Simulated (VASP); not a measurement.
# GaP (F-43m) in VASP: G0W0 quasiparticle levels with LDA

Aim: the G0W0 quasiparticle levels of GaP with LDA.

Everything below comes from runs of VASP 6.6.1. Logs are shortened: lines on timing, memory, paths and dates and some standing lists are left out, and cuts for length are marked.

## 1. The cell of the first run

Symmetry: F-43m, No. 216, cubic system. The conventional cell has a = 5.451 Å, b = 5.451 Å, c = 5.451 Å, α = 90.00°, β = 90.00°, γ = 90.00°. Within 3.1 Å of Ga (site symmetry -43m) lie 4 P at 2.36 Å. Within 3.1 Å of P (site symmetry -43m) lie 4 Ga at 2.36 Å.

## 2. G0W0 quasiparticle levels, LDA

Contents of POSCAR:

```
GaP
1.0
    0.0000000000      2.7253992957      2.7253992957
    2.7253992957      0.0000000000      2.7253992957
    2.7253992957      2.7253992957      0.0000000000
Ga P
1 1
Direct
    0.0000000000      0.0000000000      0.0000000000
    0.2500000000      0.2500000000      0.2500000000
```

Contents of INCAR.step1:

```
SYSTEM = GaP
PREC = Accurate ; ENCUT = 500
EDIFF = 1E-8 ; ISMEAR = 0
SIGMA = 0.01 ; LREAL = .FALSE.
LASPH = .TRUE. ; NELM = 100
ALGO = Normal ; LWAVE = .TRUE.
LCHARG = .FALSE.
```

Contents of INCAR.step2:

```
SYSTEM = GaP
PREC = Accurate ; ENCUT = 500
EDIFF = 1E-8 ; ISMEAR = 0
SIGMA = 0.01 ; LREAL = .FALSE.
LASPH = .TRUE. ; NELM = 1
ALGO = Exact ; LWAVE = .TRUE.
LCHARG = .FALSE. ; NBANDS = 115
LOPTICS = .TRUE. ; ISTART = 1
```

Contents of INCAR.step3:

```
SYSTEM = GaP
PREC = Accurate ; ENCUT = 500
EDIFF = 1E-8 ; ISMEAR = 0
SIGMA = 0.01 ; LREAL = .FALSE.
LASPH = .TRUE. ; ALGO = EVGW0
LWAVE = .FALSE. ; LCHARG = .FALSE.
NELMGW = 1 ; NBANDS = 115
ENCUTGW = 60 ; NOMEGA = 48
PRECFOCK = Fast ; ISTART = 1
NBANDSGW = 17
```

Contents of KPOINTS:

```
regular mesh
0
G
  4 4 4
  0 0 0
```

Potentials or basis: VASP PAW LDA potentials, release 64 (Ga_d_GW, P_GW).

On the command line:

```bash
> cat potpaw_LDA.64/Ga_d_GW/POTCAR potpaw_LDA.64/P_GW/POTCAR > POTCAR
> cp INCAR.step1 INCAR
> mpirun -np 1 vasp_std > vasp.out
> cp INCAR.step2 INCAR
> mpirun -np 1 vasp_std > vasp.out
> cp INCAR.step3 INCAR
> mpirun -np 1 vasp_std > vasp.out
```

OUTCAR:

```text
SYSTEM = GaP
   PREC = Accurate
   ENCUT = 500
   EDIFF = 1E-8
   ISMEAR = 0
   LREAL = .FALSE.
   LASPH = .TRUE.
   NELMGW = 1
   ENCUTGW = 60
   PRECFOCK = Fast
   ISTART = 1

 ion  position               nearest neighbor table
   1  0.000  0.000  0.000-   2 2.36   2 2.36   2 2.36   2 2.36
   2  0.250  0.250  0.250-   1 2.36   1 2.36   1 2.36   1 2.36

  LATTYP: Found a face centered cubic cell.
 ALAT       =     5.4507985914

  Lattice vectors:

 A1 = (   0.0000000000,   2.7253992957,   2.7253992957)
 A2 = (   2.7253992957,   0.0000000000,   2.7253992957)
 A3 = (   2.7253992957,   2.7253992957,   0.0000000000)

Analysis of symmetry for initial positions (statically):
=====================================================================
 Subroutine PRICEL returns:
 Original cell was already a primitive cell.

 Routine SETGRP: Setting up the symmetry group for a
 face centered cubic supercell.

 Subroutine GETGRP returns: Found 24 space group operations
 (whereof 24 operations were pure point group operations)
 out of a pool of 48 trial point group operations.

The static configuration has the point symmetry T_d .

Analysis of symmetry for dynamics (positions and initial velocities):
=====================================================================
 Subroutine PRICEL returns:
 Original cell was already a primitive cell.

 Routine SETGRP: Setting up the symmetry group for a
 face centered cubic supercell.

 Subroutine GETGRP returns: Found 24 space group operations
 (whereof 24 operations were pure point group operations)
 out of a pool of 48 trial point group operations.

The dynamic configuration has the point symmetry T_d .

 Subroutine INISYM returns: Found 24 space group operations
 (whereof 24 operations are pure point group operations),
 and found     1 'primitive' translations

----------------------------------------------------------------------------------------

                                     Primitive cell

  volume of cell :      40.4874

  direct lattice vectors                    reciprocal lattice vectors
[... 43 lines left out ...]
            Coordinates               Weight
  0.000000  0.000000  0.000000      1.000000
  0.250000  0.000000  0.000000      8.000000
  0.500000  0.000000  0.000000      4.000000
  0.250000  0.250000  0.000000      6.000000
  0.500000  0.250000  0.000000     24.000000
 -0.250000  0.250000  0.000000     12.000000
  0.500000  0.500000  0.000000      3.000000
 -0.250000  0.500000  0.250000      6.000000
   k-points           NKPTS =      8   k-points in BZ     NKDIM =     64   number of bands    NBANDS=    115
   number of dos      NEDOS =    301   number of ions     NIONS =      2
   total plane-waves  NPLWV =  21952
   dimension x,y,z NGX =    28 NGY =   28 NGZ =   28
   dimension x,y,z NGXF=    56 NGYF=   56 NGZF=   56
   ions per type =               1   1
   NGX,Y,Z   is equivalent  to a cutoff of  12.08, 12.08, 12.08 a.u.
   NGXF,Y,Z  is equivalent  to a cutoff of  24.15, 24.15, 24.15 a.u.
 SYSTEM =  GaP
   PREC   = accura    normal or accurate (medium, high low for compatibility)
   ISTART =      1    job   : 0-new  1-cont  2-samecut
   ICHARG =      0    charge: 1-file 2-atom 10-const
   ISPIN  =      1    spin polarized calculation?
   LNONCOLLINEAR =      F non collinear calculations
   LSORBIT =      F    spin-orbit coupling
   LASPH  =      T    aspherical Exc in radial PAW
   ENCUT  =  500.0 eV  36.75 Ry    6.06 a.u.   7.03  7.03  7.03*2*pi/ulx,y,z
   NELM   =     60;   NELMIN=  2; NELMDL=  0     # of ELM steps
   EDIFF  = 0.1E-07   stopping-criterion for ELM
   LREAL  =      F    real-space projection
   EDIFFG = 0.1E-06   stopping-criterion for IOM
   NSW    =      0    number of steps for IOM
   IBRION =     -1    ionic relax: 0-MD 1-quasi-New 2-CG
   NFREE  =      0    steps in history (QN), initial steepest desc. (CG)
   ISIF   =      0    stress and relaxation
   ISYM   =      3    0-nonsym 1-usesym 2-fastsym
   POTIM  = 0.5000    time-step for ionic-motion
   TEBEG  =    0.0;   TEEND  =   0.0 temperature during run
   PSTRESS=    0.0 pullay stress
   NELECT =      18.0000    total number of electrons
   NUPDOWN=      -1.0000    fix difference up-down
   EMIN   =  10.00;   EMAX   =-10.00  energy-range for DOS
   EFERMI =   0.00;   METHOD = LEGACY
   ISMEAR =     0;   SIGMA  =   0.01  broadening in eV -4-tet -1-fermi 0-gaus
   EFERMI_NEDOS =   21; number of points for ismear=-14 and -15
   IALGO  =     38    algorithm
   IMIX   =      4    mixing-type and parameters
     AMIX     =   0.40;   BMIX     =  1.00
     AMIX_MAG =   1.60;   BMIX_MAG =  1.00
  volume/ion in A,a.u.               =      20.24       136.61
  Fermi-wavevector in a.u.,A,eV,Ry     =   1.249469  2.361154 21.241049  1.561173
  Thomas-Fermi vector in A             =   2.383508
   LORBIT       =      0    0 simple, 1 ext, 2 COOP (PROOUT), +10 PAW based schemes
   GGA     = CA    functional components
   LHFCALC =     T    Hartree Fock is set to
   PRECFOCK=fast      Normal, Fast or Accurate (Low or Medium for compatibility)
   ENCUT4O =  -1.0   cutoff for four orbital integrals eV
   NKREDX  =     1    reduce k-point grid by
   NKREDY  =     1    reduce k-point grid by
   NKREDZ  =     1    reduce k-point grid by
   AEXX    =    1.0000 exact exchange contribution
   HFSCREEN=    0.0000 screening length (either q_TF or 0.3 A-1)
   HFSCREENC=   0.0000 screening length for correlation (either q_TF or 0.3 A-1)
   ENCUTFOCK=  -1.0 apply spherical cutoff to Coloumb kernel
   IVDW    =     0    specifies the selected vdW correction
   LEPSILON=     F    determine dielectric tensor
   LRPA    =     F    only Hartree local field effects (RPA)
   LRPAFORCE           =     F    calculate RPA forces
   ENCUTGW             =  60.0    cutoff for response function in eV
   ENCUTGWSOFT         =  48.0    soft cutoff for Coulomb kernel in GW response function in eV
   ENCUTLF             =  -1.0    cutoff for local field effects
   NELMGW              =     1    number of iterations in solving QP/BSE equation
   NELMHF              =     1    number of iterations in the inner HF iteration
   NKREDLFX            =     1    NKREDLFY  =   1   NKREDLFZ  =   1
 non-spin polarized calculation
 Gauss-broadening in eV      SIGMA  =   0.01
  energy-cutoff  :      500.00
  volume of cell :       40.49
 maximum number of plane-waves:      1056
  NGX = 16; NGY = 16; NGZ = 16
   NGX = 13   NGY = 13   NGZ = 13
 maximum number of plane-waves:        51
 NGX is ok and might be reduce to    10

 QP shifts <psi_nk| G(iteration)W_0 |psi_nk>: iteration 1
 for sc-GW calculations column KS-energies equals QP-energies in previous step
 and V_xc(KS)=  KS-energies - (<T + V_ion + V_H > + <T+V_H+V_ion>^1  + <V_x>^1)

 k-point   1 :       0.0000    0.0000    0.0000
  band No.  KS-energies  QP-energies   sigma(KS)   V_xc(KS)     V^pw_x(r,r')   Z            occupation Imag(sigma)

      1     -10.5440     -13.7455     -26.4955     -21.8385     -34.9794       0.6874       2.0000       0.2446
      2     -10.5440     -13.7455     -26.4955     -21.8385     -34.9794       0.6874       2.0000       0.2446
      3     -10.5440     -13.7455     -26.4955     -21.8385     -34.9794       0.6874       2.0000       0.2446
      4     -10.4478     -13.6953     -26.6655     -21.9565     -35.1079       0.6896       2.0000       0.2083
      5     -10.4478     -13.6953     -26.6655     -21.9565     -35.1079       0.6896       2.0000       0.2083
      6      -8.3089      -8.4258     -11.7265     -11.5453     -18.6271       0.6452       2.0000       1.0609
[... 143 lines left out ...]
      3     -10.4862     -13.7288     -26.6112     -21.9288     -35.0919       0.6925       2.0000       0.2357
      4     -10.4632     -13.6970     -26.6294     -21.9306     -35.0770       0.6882       2.0000       0.2128
      5     -10.4397     -13.6986     -26.6710     -21.9663     -35.1225       0.6927       2.0000       0.2078
      6      -5.1991      -5.3914     -13.1990     -12.9230     -19.2149       0.6968       2.0000       0.7106
[... 9 lines left out ...]
     16      17.7732      18.4743     -10.5107     -11.4596      -4.0299       0.7389       0.0000      -0.6537
     17      17.8584      18.3017      -9.9937     -10.5832      -3.7095       0.7519       0.0000      -0.6654
```

It took 3.5 min on 1 thread of Intel Xeon 8259CL, shared host; peak memory 0.38 GiB.

What came out:

* Band gap on the k mesh, mean-field level: 1.46 eV, indirect (least direct gap 1.62 eV)
* Quasiparticle gap: 1.84 eV
* Least direct quasiparticle gap: 2.62 eV

Caveat: the k points lie up to 0.50 Å⁻¹ apart; bands, screening cutoff and mesh are small and nothing is extrapolated, so the quasiparticle values aren't converged. A k mesh can miss the band edges.
